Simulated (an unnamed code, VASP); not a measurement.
One calculation of Te2Mo, two programs

INCAR

```
PREC = Accurate
ENCUT = 520
EDIFF = 1E-7
ISMEAR = 0
SIGMA = 0.05
LREAL = False
LASPH = True
NELM = 100
ALGO = Normal
ISIF = 2
LWAVE = False
LCHARG = False
GGA = CA
NBANDS = 20
```

Contents of KPOINTS:

```
regular mesh
0
Gamma
  12 12 2
```

The input POSCAR:

```
Te2Mo
1.0
    3.5602328140      0.0000000000      0.0000000000
   -1.7801164070      3.0832520603      0.0000000000
    0.0000000000      0.0000000000     17.5240578200
Te Mo
2 1
Direct
    0.3333333333      0.6666666667      0.8978554500
    0.3333333333      0.6666666667      0.1021445500
    0.0065178549      0.0972998620      0.0000000000
```

Input for the unnamed code:

```yaml
crystal:
  lattice:
    - [3.560232814, 0.0, 0.0]
    - [-1.780116407, 3.0832520603, 0.0]
    - [0.0, 0.0, 17.52405782]
  atoms:
    - { symbol: Te, position: [0.3333333333, 0.6666666667, 0.89785545] }
    - { symbol: Te, position: [0.3333333333, 0.6666666667, 0.10214455] }
    - { symbol: Mo, position: [0.0065178549, 0.097299862, 0.0] }
basis:
  ecutwfc: 420
kpoints:
  mp_grid: { grid: [12, 12, 2] }
hamiltonian:
  xc: lda
scf:
  occupations: { method: gaussian, width: 0.05 }
output:
  forces: true
  stress: true
  eigenvalues: true
```

Alike in both runs: task single point; functional LDA; k mesh 12 × 12 × 2; occupations gaussian, width 0.05 eV; no spin polarisation.

|  | VASP | unnamed code |
| --- | --- | --- |
| version | VASP 6.6.1 | unnamed code |
| potentials or method | VASP PAW LDA potentials, release 64 (Te, Mo_sv) | scalar-relativistic, plane waves, PAW |
| plane-wave cutoff (eV) | 520 | 420 |
| valence electrons in the cell | 26 | 46 |

```csv
,VASP,unnamed code,unnamed code less VASP
gap on the k mesh at the Fermi level (eV),0.60,0.60,+0.006
least direct gap on the mesh (eV),0.83,0.84,+0.003
rms of the force components (eV/Å),1.812,1.805,-0.0064
```

LDA's correlation is that of Perdew and Zunger in VASP and of Perdew and Wang (1992) in the unnamed code. Atom by atom the forces differ by 0.024 eV/Å (rms over components). VASP's potentials hold 26 valence electrons a cell and the unnamed code's 46, so a difference there can come from the potentials and not from the codes.

Spin-orbit coupling is off throughout.

How long it took:

|  | unnamed code | VASP |
| --- | --- | --- |
| wall time | 70 s | not given |
| run on | 1 thread | 1 core |
| processor | AMD EPYC (Zen 3) | AMD EPYC 9755 |
| launch command | `dft run input.yaml --threads 1 --pin off --max-ram 2560MiB --backend cpu --events-out ev --progress --plain --runs-dir out` | `mpirun -np 1 vasp_std > vasp.out` |

Each run was timed once on a host shared with other jobs, which can slow it. A time includes anything else that the run computed. The unnamed code was a development build.
